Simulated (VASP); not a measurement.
# GaSi7O15 (a cell with a defect) in VASP: single point with PBE

Aim: the single point of GaSi7O15 (a cell with a defect) with PBE.

Program: VASP 6.6.1. These are calculated values, not measurements. Logs are shortened: lines on timing, memory, paths and dates and some standing lists are left out, and cuts for length are marked.

## (1) The cell of the first run

The cell holds a defect, 23 atoms: a = 8.726 Å, b = 8.726 Å, c = 7.186 Å, α = 65.69°, β = 65.69°, γ = 48.63°.

## (2) Single point, PBE

File INCAR:

```
PREC     = Accurate       # precision mode
ENCUT    = 520            # plane-wave cutoff, eV
EDIFF    = 1E-6           # SCF threshold, eV
ISMEAR   = -1             # smearing method
SIGMA    = 0.01           # smearing width, eV
LREAL    = False          # projectors in reciprocal space
LASPH    = True           # aspherical terms in the spheres
NELM     = 120            # most SCF steps
ALGO     = Normal         # electronic algorithm
ISIF     = 2              # what is computed and relaxed
LWAVE    = False          # write WAVECAR
LCHARG   = False          # write CHGCAR
GGA      = PE             # functional
NELECT   = 130.0        
NBANDS   = 82             # bands
GGA_COMPAT= False
```

File KPOINTS:

```
Automatic mesh
0
Gamma
  1 1 1
```

File POSCAR:

```
GaSi7O15
1.0
    0.0000000000      5.0813926245      7.0944097522
    5.0813926245      0.0000000000      7.0944097522
    5.0813926245      5.0813926245      0.0000000000
Si Ga O
7 1 15
Direct
    0.2421800640      0.2455000236      0.4411301174
    0.7615833823      0.7354707374      0.9587019654
    0.0386969904      0.7014747278      0.1551805047
    0.6826490892      0.0315239793      0.5132935085
    0.4075038636      0.8368942246      0.3588796331
    0.9444512819      0.3174752726      0.8869088758
    0.0085767975      0.0015485152      0.3069659334
    0.4784612090      0.6001368822      0.8289633427
    0.1094063952      0.2312908824      0.6759265037
    0.5661870268      0.7545929912      0.1432463929
    0.9055555565      0.8786473514      0.3175504619
    0.4664944433      0.1849742556      0.4391596768
    0.8694676471      0.7966226889      1.0257421607
    0.2157928972      0.8229551868      0.4020212041
    0.7144048962      0.3836813716      0.9158206009
    0.0496419188      0.1210469456      0.0780553537
    0.5209417617      0.7004761106      0.5560698384
    0.2999153647      0.0845103356      0.3237592789
    0.9339819925      0.5041977149      0.9066533165
    0.2331746890      0.7062069088      1.0085018109
    0.7950317160      0.1396732812      0.4722160308
    0.1034088209      0.4808909852      0.3095639015
    0.6735890388      0.8927875599      0.7423543472
```

Potentials or basis: VASP PAW PBE potentials, release 64 (Si, Ga_d, O).

Command:

```sh
$ cat potpaw_PBE.64/Si/POTCAR potpaw_PBE.64/Ga_d/POTCAR potpaw_PBE.64/O/POTCAR > POTCAR
$ mpirun -np 1 vasp_gam > vasp.out
```

OUTCAR:

```text
PREC = Accurate
   ENCUT = 520
   EDIFF = 1E-6
   ISMEAR = -1
   LREAL = False
   LASPH = True
   NELM = 120
   ISIF = 2
   GGA = PE
   NELECT = 130.0

 ion  position               nearest neighbor table
   1  0.242  0.246  0.441-   9 1.62  18 1.62  22 1.62  12 1.65   5 3.06   4 3.14
   2  0.762  0.735  0.959-  19 1.62  10 1.62  13 1.63  23 1.65   6 3.05   3 3.07   5 3.12
   3  0.039  0.701  0.155-  22 1.60  20 1.61  13 1.62  11 1.76   7 3.05   2 3.07
   4  0.683  0.032  0.513-  12 1.59  23 1.60  21 1.64  11 1.84   7 2.49   1 3.14
   5  0.408  0.837  0.359-  17 1.62  10 1.63  18 1.64  14 1.65   7 2.89   1 3.06   2 3.12
   6  0.944  0.317  0.887-  15 1.62   9 1.63  19 1.63  16 1.64   2 3.05   7 3.09
   7  0.009  0.002  0.307-  16 1.59  14 1.61  21 1.65  11 1.77   4 2.49   5 2.89   3 3.05   6 3.09

   8  0.478  0.600  0.829-  15 1.77  17 1.78  20 1.79
   9  0.109  0.231  0.676-   1 1.62   6 1.63
  10  0.566  0.755  0.143-   2 1.62   5 1.63
  11  0.906  0.879  0.318-   3 1.76   7 1.77   4 1.84
  12  0.466  0.185  0.439-   4 1.59   1 1.65
  13  0.869  0.797  0.026-   3 1.62   2 1.63
  14  0.216  0.823  0.402-   7 1.61   5 1.65
  15  0.714  0.384  0.916-   6 1.62   8 1.77
  16  0.050  0.121  0.078-   7 1.59   6 1.64
  17  0.521  0.700  0.556-   5 1.62   8 1.78
  18  0.300  0.085  0.324-   1 1.62   5 1.64
  19  0.934  0.504  0.907-   2 1.62   6 1.63
  20  0.233  0.706  0.009-   3 1.61   8 1.79
  21  0.795  0.140  0.472-   4 1.64   7 1.65
  22  0.103  0.481  0.310-   3 1.60   1 1.62
  23  0.674  0.893  0.742-   4 1.60   2 1.65

  LATTYP: Found a body centered tetragonal cell.
 ALAT       =     7.1861743653
 C/A-ratio  =     1.9744607886

  Lattice vectors:

 A1 = (  -5.0813926245,   0.0000000000,   7.0944097522)
 A2 = (   5.0813926245,   0.0000000000,   7.0944097522)
 A3 = (   0.0000000000,   5.0813926245,  -7.0944097522)

Analysis of symmetry for initial positions (statically):
=====================================================================
 Subroutine PRICEL returns:
 Original cell was already a primitive cell.

 Routine SETGRP: Setting up the symmetry group for a
 body centered tetragonal supercell.

 Subroutine GETGRP returns: Found  1 space group operations
 (whereof  1 operations were pure point group operations)
 out of a pool of 16 trial point group operations.

The static configuration has the point symmetry C_1 .

Analysis of symmetry for dynamics (positions and initial velocities):
=====================================================================
 Subroutine PRICEL returns:
 Original cell was already a primitive cell.

 Routine SETGRP: Setting up the symmetry group for a
 body centered tetragonal supercell.

 Subroutine GETGRP returns: Found  1 space group operations
 (whereof  1 operations were pure point group operations)
 out of a pool of 16 trial point group operations.

The dynamic configuration has the point symmetry C_1 .

 Subroutine INISYM returns: Found  1 space group operations
 (whereof  1 operations are pure point group operations),
 and found     1 'primitive' translations

----------------------------------------------------------------------------------------

                                     Primitive cell

  volume of cell :     366.3631

  direct lattice vectors                    reciprocal lattice vectors
     0.000000000  5.081392625  7.094409752    -0.098398222  0.098398222  0.070478027
     5.081392625  0.000000000  7.094409752     0.098398222 -0.098398222  0.070478027
     5.081392625  5.081392625  0.000000000     0.098398222  0.098398222 -0.070478027

  length of vectors
     8.726465535  8.726465535  7.186174365     0.155985809  0.155985809  0.155985809

  position of ions in fractional coordinates (direct lattice)
     0.242180064  0.245500024  0.441130117
     0.761583382  0.735470737  0.958701965
     0.038696990  0.701474728  0.155180505
     0.682649089  0.031523979  0.513293508
     0.407503864  0.836894225  0.358879633
     0.944451282  0.317475273  0.886908876
[... 15 lines left out ...]
     0.103408821  0.480890985  0.309563901
     0.673589039  0.892787560  0.742354347

  ion indices of the primitive-cell ions
   primitive index   ion index
                 1           1
                 2           2
                 3           3
                 4           4
                 5           5
                 6           6
[... 15 lines left out ...]
                22          22
                23          23

----------------------------------------------------------------------------------------

 KPOINTS: Automatic mesh

Automatic generation of k-mesh.
 Grid dimensions read from file:
 generate k-points for:    1    1    1

 Generating k-lattice:

  Cartesian coordinates                     Fractional coordinates (reciprocal lattice)
    -0.098398222  0.098398222  0.070478027     1.000000000 -0.000000000  0.000000000
     0.098398222 -0.098398222  0.070478027    -0.000000000  1.000000000  0.000000000
     0.098398222  0.098398222 -0.070478027     0.000000000  0.000000000  1.000000000

  Length of vectors
     0.155985809  0.155985809  0.155985809

  Shift w.r.t. Gamma in fractional coordinates (k-lattice)
     0.000000000  0.000000000  0.000000000

 Subroutine IBZKPT returns following result:
 ===========================================

 Found      1 irreducible k-points:

 Following reciprocal coordinates:
            Coordinates               Weight
  0.000000  0.000000  0.000000      1.000000
   k-points           NKPTS =      1   k-points in BZ     NKDIM =      1   number of bands    NBANDS=     82
   number of dos      NEDOS =    301   number of ions     NIONS =     23
   total plane-waves  NPLWV = 264600
   dimension x,y,z NGX =    70 NGY =   70 NGZ =   54
   dimension x,y,z NGXF=   140 NGYF=  140 NGZF=  108
   ions per type =               7   1  15
   NGX,Y,Z   is equivalent  to a cutoff of  13.34, 13.34, 12.49 a.u.
   NGXF,Y,Z  is equivalent  to a cutoff of  26.67, 26.67, 24.98 a.u.
 SYSTEM =  unknown system
   PREC   = accura    normal or accurate (medium, high low for compatibility)
   ISTART =      0    job   : 0-new  1-cont  2-samecut
   ICHARG =      2    charge: 1-file 2-atom 10-const
   ISPIN  =      1    spin polarized calculation?
   LNONCOLLINEAR =      F non collinear calculations
   LSORBIT =      F    spin-orbit coupling
   LASPH  =      T    aspherical Exc in radial PAW
   ENCUT  =  520.0 eV  38.22 Ry    6.18 a.u.  16.23 16.23 13.36*2*pi/ulx,y,z
   NELM   =    120;   NELMIN=  2; NELMDL= -5     # of ELM steps
   EDIFF  = 0.1E-05   stopping-criterion for ELM
   LREAL  =      F    real-space projection
   EDIFFG = 0.1E-04   stopping-criterion for IOM
   NSW    =      0    number of steps for IOM
   IBRION =     -1    ionic relax: 0-MD 1-quasi-New 2-CG
   NFREE  =      0    steps in history (QN), initial steepest desc. (CG)
   ISIF   =      2    stress and relaxation
   ISYM   =      2    0-nonsym 1-usesym 2-fastsym
   POTIM  = 0.5000    time-step for ionic-motion
   TEBEG  =    0.0;   TEEND  =   0.0 temperature during run
   PSTRESS=    0.0 pullay stress
   NELECT =     130.0000    total number of electrons
   NUPDOWN=      -1.0000    fix difference up-down
   EMIN   =  10.00;   EMAX   =-10.00  energy-range for DOS
   EFERMI =   0.00;   METHOD = LEGACY
   ISMEAR =    -1;   SIGMA  =   0.01  broadening in eV -4-tet -1-fermi 0-gaus
   EFERMI_NEDOS =   21; number of points for ismear=-14 and -15
   IALGO  =     38    algorithm
   IMIX   =      4    mixing-type and parameters
     AMIX     =   0.40;   BMIX     =  1.00
     AMIX_MAG =   1.60;   BMIX_MAG =  1.00
  volume/ion in A,a.u.               =      15.93       107.49
  Fermi-wavevector in a.u.,A,eV,Ry     =   1.159005  2.190202 18.276609  1.343293
  Thomas-Fermi vector in A             =   2.295602
   LORBIT       =      0    0 simple, 1 ext, 2 COOP (PROOUT), +10 PAW based schemes
   GGA     = PE    functional components
   LHFCALC =     F    Hartree Fock is set to
   AEXX    =    0.0000 exact exchange contribution
   IVDW    =     0    specifies the selected vdW correction
   LEPSILON=     F    determine dielectric tensor
   LRPA    =     F    only Hartree local field effects (RPA)
 non-spin polarized calculation
  energy-cutoff  :      520.00
  volume of cell :      366.36
 maximum number of plane-waves:      4932
 NGX is ok and might be reduce to    70

 number of electron     130.0000004 magnetization

 Free energy of the ion-electron system (eV)
  ---------------------------------------------------
  ext. energy  EPLUGINS =         0.00000000
  ---------------------------------------------------
  free energy    TOTEN  =      -176.09502044 eV

  energy without entropy =     -176.09502044  energy(sigma->0) =     -176.09502044

 E-fermi :  -0.3890     XC(G=0):  -7.9590

 val. band max:       -0.6562626897   @ k =   0.0000   0.0000   0.0000
 cond. band min:       3.8012218574   @ k =   0.0000   0.0000   0.0000
 fundamental gap:      4.4574845471
 Fermi energy:        -0.3890418459

 k-point     1 :       0.0000    0.0000    0.0000
  band No.  band energies     occupation
      1     -20.4847      2.00000
      2     -19.3718      2.00000
      3     -19.0570      2.00000
      4     -18.9924      2.00000
      5     -18.9765      2.00000
      6     -18.7752      2.00000
[... 69 lines left out ...]
     76       8.6481      0.00000
     77       8.7942      0.00000
 [bands above 77 left out]

------------------------ aborting loop because EDIFF is reached ----------------------------------------

  FORCE on cell =-STRESS in cart. coord.  units (eV):
  Direction    XX          YY          ZZ          XY          YZ          ZX
  --------------------------------------------------------------------------------------
  -------------------------------------------------------------------------------------
  Total      -12.3148546     -6.0877168     -4.0179306     -0.2113231      0.6933396      3.7717637
  in kB      -53.8552569    -26.6227707    -17.5711926     -0.9241572      3.0321089     16.4946570
  external PRESSURE =     -32.6830734 kB  Pullay stress =       0.0000000 kB

 VOLUME and BASIS-vectors are now :
 -----------------------------------------------------------------------------
  energy-cutoff  :      520.00
  volume of cell :      366.36
      direct lattice vectors                 reciprocal lattice vectors
     0.000000000  5.081392625  7.094409752    -0.098398222  0.098398222  0.070478027
     5.081392625  0.000000000  7.094409752     0.098398222 -0.098398222  0.070478027
     5.081392625  5.081392625  0.000000000     0.098398222  0.098398222 -0.070478027

 POSITION                                       TOTAL-FORCE (eV/Angst)
 -----------------------------------------------------------------------------------
      3.48904      3.47217      3.45980        -0.016678     -0.040613      0.009830
      8.60876      8.74145     10.62072         0.043763     -0.010307     -0.007459
      4.35300      0.98517      5.25108         0.027461     -0.039039     -0.008678
      2.76843      6.07705      5.06664        -0.000449     -0.022298     -0.033582
      6.07620      3.89430      8.82827        -0.082259     -0.007824      0.011598
      6.11995      9.30586      8.95262        -0.045911      0.054116      0.029840
[... 15 lines left out ...]
      4.01661      2.09848      4.14526        -0.003178      0.019889      0.002236
      8.30880      7.19496     11.11252        -0.015802      0.014210     -0.018903
 -----------------------------------------------------------------------------------
    total drift:                               -0.000655     -0.000271      0.000769

  FREE ENERGIE OF THE ION-ELECTRON SYSTEM (eV)
  ---------------------------------------------------
  free  energy   TOTEN  =      -176.0950204431 eV

  energy  without entropy=     -176.0950204431  energy(sigma->0) =     -176.09502044
```

It took 1.8 min on 1 thread of Intel Xeon 8481C, shared host; peak memory 0.53 GiB.

Results:

```yaml
Free_energy: -176.0950 eV
Largest_force: 0.083 eV/Å
```

Forces in eV/Å, atoms in the order of the input:
```
Si  -0.017 -0.041  0.010
Si   0.044 -0.010 -0.007
Si   0.027 -0.039 -0.009
Si   0.000 -0.022 -0.034
Si  -0.082 -0.008  0.012
Si  -0.046  0.054  0.030
Si  -0.037  0.015 -0.003
Ga   0.003 -0.041 -0.029
O    0.036  0.000  0.003
O    0.048  0.030  0.038
O    0.005 -0.013 -0.016
O   -0.010  0.004 -0.018
O   -0.013  0.020  0.007
O    0.010 -0.017  0.018
O    0.020 -0.026 -0.003
O    0.004 -0.015 -0.008
O    0.029  0.028 -0.051
O    0.016  0.019  0.017
O   -0.003 -0.005  0.007
O   -0.040  0.024  0.021
O    0.026  0.007  0.031
O   -0.003  0.020  0.002
O   -0.016  0.014 -0.019
```

Levels at points of the mesh, in eV from the Fermi level:
```csv
k point,band 61,band 62,band 63,band 64,band 65,band 66,band 67,band 68,band 69,band 70
"(0.00, 0.00, 0.00)",-0.65,-0.52,-0.46,-0.34,-0.27,4.19,6.26,6.31,7.30,8.15
```

Caveat: the k points lie up to 0.98 Å⁻¹ apart, too coarse for converged energies, forces and pressures; the cell carries a net charge on a neutralising background, which shifts energy and pressure; the cell is charged against a uniform background, so pressure and absolute levels hang on convention.
